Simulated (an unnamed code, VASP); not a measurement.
**One calculation of Mg3CdS4, two programs**

```xyz
8
Lattice="4.0769 0.0000 0.0000 0.0000 4.0769 0.0000 0.0000 0.0000 11.4600" Properties=species:S:1:pos:R:3 pbc="T T T"
Mg    0.0000    0.0000    8.5310
Mg    0.0000    0.0000    2.9290
Mg    2.0385    2.0385    5.7300
Cd    2.0385    2.0385    0.0000
S     2.0385    0.0000    1.5417
S     0.0000    2.0385    4.3295
S     2.0385    0.0000    7.1304
S     0.0000    2.0385    9.9182
```

Alike in both runs: task single point; functional r2SCAN; k mesh 6 × 6 × 2; occupations gaussian, width 0.02 eV; no spin polarisation.

|  | VASP | unnamed code |
| --- | --- | --- |
| version | VASP 6.6.1 | unnamed code |
| potentials or method | VASP PAW PBE potentials, release 64 (Mg, Cd, S) | scalar-relativistic, plane waves, PAW |
| plane-wave cutoff (eV) | 660 | 500 |
| valence electrons in the cell | 42 | 74 |

```csv
,VASP,unnamed code,unnamed code less VASP
gap on the k mesh at the Fermi level (eV),3.08,3.09,+0.005
least direct gap on the mesh (eV),3.08,3.09,+0.005
```

VASP's potentials were made for PBE, not for r2SCAN. The functional is the same, so the differences come from potentials, cutoffs and numerics. VASP's potentials hold 42 valence electrons a cell and the unnamed code's 74, so a difference there can come from the potentials and not from the codes.

How long it took:

|  | VASP | unnamed code |
| --- | --- | --- |
| wall time | not given | 50 s |
| run on | 1 core | 1 thread |
| processor | Intel Xeon 8259CL | Intel Xeon 6975P-C (Granite Rapids) |
| launch command | `mpirun -np 1 vasp_std > vasp.out` | `dft run input.yaml --threads 1 --pin off --max-ram 2560MiB --backend cpu --events-out ev --progress --plain --runs-dir out` |

Each run was timed once on a host shared with other jobs, which can slow it. A time includes anything else that the run computed. The unnamed code was a development build. These times show the scale of the cost.
